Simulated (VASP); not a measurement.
Input of a VASP 6.6.1 run:

File INCAR:

```
PREC = Accurate
ENCUT = 600
EDIFF = 1E-6
ISMEAR = 0
SIGMA = 0.05
LREAL = F
LASPH = T
NELM = 120
ALGO = Normal
ISIF = 2
LWAVE = F
LCHARG = F
GGA = PE
NBANDS = 19
GGA_COMPAT = F
```

The input KPOINTS:

```
Automatic mesh
0
Gamma
  8 8 8
```

POSCAR

```
CaF2
1.0
    0.0000000000      2.9497500000      2.7312500000
    2.9497500000      0.0000000000      2.7312500000
    2.9497500000      2.9497500000      0.0000000000
Ca F
1 2
Direct
    0.0000000000      0.0000000000      0.0000000000
    0.2500000000      0.2500000000      0.2500000000
    0.7500000000      0.7500000000      0.7500000000
```

Potentials or basis: VASP PAW PBE potentials, release 64 (Ca_sv, F).

Launch:

```sh
$ cat potpaw_PBE.64/Ca_sv/POTCAR potpaw_PBE.64/F/POTCAR > POTCAR
$ mpirun -np 1 vasp_std > vasp.out
```

(1) What does it give for the pressure?

(2) Predict the band gap on the k mesh.

## Answers

(1) -7.4 GPa.

(2) 6.07 eV, indirect (least direct gap 6.23 eV).

Caveat: the cell differs from its parent crystal (strain +0.080 along x and y, +0.000 along z).

The PBE single point behind this (3 atoms in its input) took 74 s of wall time on one MPI rank of Intel Xeon 6455B. The host was shared with other jobs, which can slow a run.
